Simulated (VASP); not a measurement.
# Li2Se (Fm-3m) in VASP: notebook

The runs below take Li2Se through single point, with PBE.

Everything below comes from runs of VASP 6.6.1. Logs are shortened: lines on timing, memory, paths and dates and some standing lists are left out, and cuts for length are marked.

## 1. The cell of the first run

It takes space group Fm-3m (No. 225, cubic). Conventional cell: a = 5.987 Å, b = 5.987 Å, c = 5.987 Å, α = 90.00°, β = 90.00°, γ = 90.00°. Se (site symmetry m-3m) has 8 Li at 2.59 Å within 3.4 Å. Within 3.4 Å of Li (site symmetry -43m) lie 4 Se at 2.59 Å and 6 Li at 2.99 Å.

## 2. Single point, PBE

INCAR reads:

```
PREC = Accurate
ENCUT = 750
EDIFF = 1E-6
ISMEAR = -5
SIGMA = 0.1
LREAL = False
LASPH = True
NELM = 120
ALGO = Normal
ISIF = 2
LWAVE = False
LCHARG = False
GGA = PE
NBANDS = 13
GGA_COMPAT = False
```

KPOINTS reads:

```
Automatic mesh
0
Gamma
  6 6 6
```

POSCAR reads:

```
Li2Se
1.0
    0.0000000000      2.9935210614      2.9935210614
    2.9935210614      0.0000000000      2.9935210614
    2.9935210614      2.9935210614      0.0000000000
Se Li
1 2
Direct
    0.0000000000      0.0000000000      0.0000000000
    0.2500000000      0.2500000000      0.2500000000
    0.7500000000      0.7500000000      0.7500000000
```

Potentials or basis: VASP PAW PBE potentials, release 64 (Se, Li_sv).

On the command line:

```console
$ cat potpaw_PBE.64/Se/POTCAR potpaw_PBE.64/Li_sv/POTCAR > POTCAR
$ mpirun -np 1 vasp_std > vasp.out
```

OUTCAR:

```text
PREC = Accurate
   ENCUT = 750
   EDIFF = 1E-6
   ISMEAR = -5
   LREAL = False
   LASPH = True
   NELM = 120
   ISIF = 2
   GGA = PE

 ion  position               nearest neighbor table
   1  0.000  0.000  0.000-   2 2.59   3 2.59   3 2.59   3 2.59   3 2.59   2 2.59   2 2.59   2 2.59

   2  0.250  0.250  0.250-   1 2.59   1 2.59   1 2.59   1 2.59
   3  0.750  0.750  0.750-   1 2.59   1 2.59   1 2.59   1 2.59

  LATTYP: Found a face centered cubic cell.
 ALAT       =     5.9870421228

  Lattice vectors:

 A1 = (   0.0000000000,   2.9935210614,   2.9935210614)
 A2 = (   2.9935210614,   0.0000000000,   2.9935210614)
 A3 = (   2.9935210614,   2.9935210614,   0.0000000000)

Analysis of symmetry for initial positions (statically):
=====================================================================
 Subroutine PRICEL returns:
 Original cell was already a primitive cell.

 Routine SETGRP: Setting up the symmetry group for a
 face centered cubic supercell.

 Subroutine GETGRP returns: Found 48 space group operations
 (whereof 48 operations were pure point group operations)
 out of a pool of 48 trial point group operations.

The static configuration has the point symmetry O_h .

Analysis of symmetry for dynamics (positions and initial velocities):
=====================================================================
 Subroutine PRICEL returns:
 Original cell was already a primitive cell.

 Routine SETGRP: Setting up the symmetry group for a
 face centered cubic supercell.

 Subroutine GETGRP returns: Found 48 space group operations
 (whereof 48 operations were pure point group operations)
 out of a pool of 48 trial point group operations.

The dynamic configuration has the point symmetry O_h .

 Subroutine INISYM returns: Found 48 space group operations
 (whereof 48 operations are pure point group operations),
 and found     1 'primitive' translations

----------------------------------------------------------------------------------------

                                     Primitive cell

  volume of cell :      53.6509

  direct lattice vectors                    reciprocal lattice vectors
     0.000000000  2.993521061  2.993521061    -0.167027387  0.167027387  0.167027387
     2.993521061  0.000000000  2.993521061     0.167027387 -0.167027387  0.167027387
     2.993521061  2.993521061  0.000000000     0.167027387  0.167027387 -0.167027387

  length of vectors
[... 88 lines left out ...]
   NELECT =      12.0000    total number of electrons
   NUPDOWN=      -1.0000    fix difference up-down
   EMIN   =  10.00;   EMAX   =-10.00  energy-range for DOS
   EFERMI =   0.00;   METHOD = LEGACY
   ISMEAR =    -5;   SIGMA  =   0.10  broadening in eV -4-tet -1-fermi 0-gaus
   EFERMI_NEDOS =   21; number of points for ismear=-14 and -15
   IALGO  =     38    algorithm
   IMIX   =      4    mixing-type and parameters
     AMIX     =   0.40;   BMIX     =  1.00
     AMIX_MAG =   1.60;   BMIX_MAG =  1.00
  volume/ion in A,a.u.               =      17.88       120.68
  Fermi-wavevector in a.u.,A,eV,Ry     =   0.993748  1.877911 13.436230  0.987535
  Thomas-Fermi vector in A             =   2.125651
   LORBIT       =      0    0 simple, 1 ext, 2 COOP (PROOUT), +10 PAW based schemes
   GGA     = PE    functional components
   LHFCALC =     F    Hartree Fock is set to
   AEXX    =    0.0000 exact exchange contribution
   IVDW    =     0    specifies the selected vdW correction
   LEPSILON=     F    determine dielectric tensor
   LRPA    =     F    only Hartree local field effects (RPA)
 non-spin polarized calculation
 Fermi weights with tetrahedron method with Bloechl corrections
  energy-cutoff  :      750.00
  volume of cell :       53.65
 maximum number of plane-waves:      2529
 NGX is ok and might be reduce to    40

 number of electron      12.0000003 magnetization

 Free energy of the ion-electron system (eV)
  ---------------------------------------------------
  ext. energy  EPLUGINS =         0.00000000
  ---------------------------------------------------
  free energy    TOTEN  =       -11.13001241 eV

  energy without entropy =      -11.13001241  energy(sigma->0) =      -11.13001241

 E-fermi :   1.2190     XC(G=0):  -8.2947

 val. band max:        1.0468352743   @ k =   0.0000   0.0000   0.0000
 cond. band min:       4.0143959701   @ k =   0.5000   0.5000   0.0000
 fundamental gap:      2.9675606957
 Fermi energy:         1.2190417015

 k-point     1 :       0.0000    0.0000    0.0000
  band No.  band energies     occupation
      1     -43.6507      2.00000
      2     -43.6260      2.00000
      3     -10.3661      2.00000
      4       1.0468      2.00000
      5       1.0468      2.00000
      6       1.0468      2.00000
      7       4.4679      0.00000
      8       6.6708      0.00000
      9       6.6708      0.00000
     10       6.6708      0.00000
     11      11.6539      0.00000
     12      11.6539      0.00000
     13      12.0019      0.00000
[... 226 lines left out ...]
  band No.  band energies     occupation
      1     -43.6398      2.00000
      2     -43.6357      2.00000
      3      -9.8773      2.00000
      4      -1.0698      2.00000
      5      -0.6562      2.00000
      6      -0.6531      2.00000
      7       5.3031      0.00000
      8       8.1162      0.00000
      9       8.6304      0.00000
     10      10.3388      0.00000
     11      11.7762      0.00000
     12      12.6492      0.00000
     13      13.0217      0.00000

------------------------ aborting loop because EDIFF is reached ----------------------------------------

  FORCE on cell =-STRESS in cart. coord.  units (eV):
  Direction    XX          YY          ZZ          XY          YZ          ZX
  --------------------------------------------------------------------------------------
  -------------------------------------------------------------------------------------
  Total        0.0903919      0.0903919      0.0903919      0.0000000      0.0000000      0.0000000
  in kB        2.6993744      2.6993744      2.6993744      0.0000000      0.0000000      0.0000000
  external PRESSURE =       2.6993744 kB  Pullay stress =       0.0000000 kB

 VOLUME and BASIS-vectors are now :
 -----------------------------------------------------------------------------
  energy-cutoff  :      750.00
  volume of cell :       53.65
      direct lattice vectors                 reciprocal lattice vectors
     0.000000000  2.993521061  2.993521061    -0.167027387  0.167027387  0.167027387
     2.993521061  0.000000000  2.993521061     0.167027387 -0.167027387  0.167027387
     2.993521061  2.993521061  0.000000000     0.167027387  0.167027387 -0.167027387

 POSITION                                       TOTAL-FORCE (eV/Angst)
 -----------------------------------------------------------------------------------
      0.00000      0.00000      0.00000         0.000000     -0.000000      0.000000
      1.49676      1.49676      1.49676         0.000000      0.000000      0.000000
      4.49028      4.49028      4.49028        -0.000000     -0.000000     -0.000000
 -----------------------------------------------------------------------------------
    total drift:                                0.000000     -0.000000      0.000000

  FREE ENERGIE OF THE ION-ELECTRON SYSTEM (eV)
  ---------------------------------------------------
  free  energy   TOTEN  =       -11.1300124125 eV

  energy  without entropy=      -11.1300124125  energy(sigma->0) =      -11.13001241
```

OSZICAR:

```text
N       E                     dE             d eps       ncg     rms          rms(c)
DAV:   1     0.529013106206E+02    0.52901E+02   -0.66704E+03   416   0.116E+03
DAV:   2    -0.304485306067E+01   -0.55946E+02   -0.53286E+02   486   0.220E+02
DAV:   3    -0.111268348851E+02   -0.80820E+01   -0.80355E+01   796   0.500E+01
DAV:   4    -0.113053225434E+02   -0.17849E+00   -0.17842E+00   527   0.109E+01
DAV:   5    -0.113109193704E+02   -0.55968E-02   -0.55966E-02   654   0.148E+00    0.276E+00
DAV:   6    -0.111362046005E+02    0.17471E+00   -0.23551E-01   507   0.189E+00    0.170E+00
DAV:   7    -0.111217874613E+02    0.14417E-01   -0.11297E-01   563   0.145E+00    0.740E-01
DAV:   8    -0.111298172020E+02   -0.80297E-02   -0.18306E-02   531   0.741E-01    0.258E-01
DAV:   9    -0.111297427249E+02    0.74477E-04   -0.46546E-04   581   0.133E-01    0.193E-01
DAV:  10    -0.111300050347E+02   -0.26231E-03   -0.74322E-04   466   0.132E-01    0.767E-02
DAV:  11    -0.111300078042E+02   -0.27695E-05   -0.44069E-05   589   0.412E-02    0.248E-02
DAV:  12    -0.111300169779E+02   -0.91737E-05   -0.19002E-05   489   0.222E-02    0.331E-02
DAV:  13    -0.111300125131E+02    0.44648E-05   -0.34161E-06   511   0.116E-02    0.396E-03
DAV:  14    -0.111300124125E+02    0.10058E-06   -0.14182E-07   273   0.275E-03
   1 F= -.11130012E+02 E0= -.11130012E+02  d E =0.000000E+00
```

It took 48 s on 1 thread of Intel Xeon 8259CL, shared host; peak memory 0.24 GiB.

Results:

```yaml
Free_energy: -11.1300 eV
Pressure: 0.3 GPa
Band_gap_on_the_k_mesh: 2.97 eV (least direct gap 3.42 eV)
```

Caveat: the structure was generated, so it needn't be the stable form of Li2Se. A k mesh can miss the band edges.

## 3. Single point, PBE

INCAR reads:

```
SYSTEM = Li2Se
PREC     = Accurate       ! precision mode
ENCUT    = 750            ! plane-wave cutoff, eV
EDIFF    = 1E-6           ! SCF threshold, eV
ISMEAR   = 1              ! smearing method
SIGMA    = 0.418          ! smearing width, eV
LREAL    = .FALSE.        ! projectors in reciprocal space
LASPH    = .TRUE.         ! aspherical terms in the spheres
NELM     = 120            ! most SCF steps
ALGO     = Normal         ! electronic algorithm
ISIF     = 2              ! what is computed and relaxed
LWAVE    = .FALSE.        ! write WAVECAR
LCHARG   = .FALSE.        ! write CHGCAR
GGA      = PE             ! functional
NBANDS   = 13             ! bands
GGA_COMPAT= .FALSE.
```

KPOINTS reads:

```
regular mesh
0
G
  6 6 6
  0 0 0
```

POSCAR is that of step 2.

Potentials or basis: VASP PAW PBE potentials, release 64 (Se, Li_sv).

On the command line:

```console
$ cat potpaw_PBE.64/Se/POTCAR potpaw_PBE.64/Li_sv/POTCAR > POTCAR
$ mpirun -np 1 vasp_std > vasp.out
```

Wall time 47 s (1 thread of Intel Xeon 8259CL, shared host); peak memory 0.24 GiB.

Results (log left out):

* Free energy: -11.1243 eV
* Pressure: 0.2 GPa
* Band gap on the k mesh: 2.97 eV (least direct gap 3.42 eV)

Levels at points of the mesh, in eV from the valence-band top:
```csv
k point,band 3,band 4,band 5,band 6,band 7,band 8,band 9,band 10
"(0.00, 0.00, 0.00)",-11.41,0.00,0.00,0.00,3.42,5.63,5.63,5.63
"(0.50, 0.00, 0.00)",-11.04,-2.93,-0.53,-0.53,5.14,5.96,5.96,7.98
"(0.50, 0.50, 0.00)",-10.93,-2.30,-1.45,-1.45,2.97,6.19,10.37,10.37
```

Caveat: the structure was generated, so it needn't be the stable form of Li2Se. A k mesh can miss the band edges.
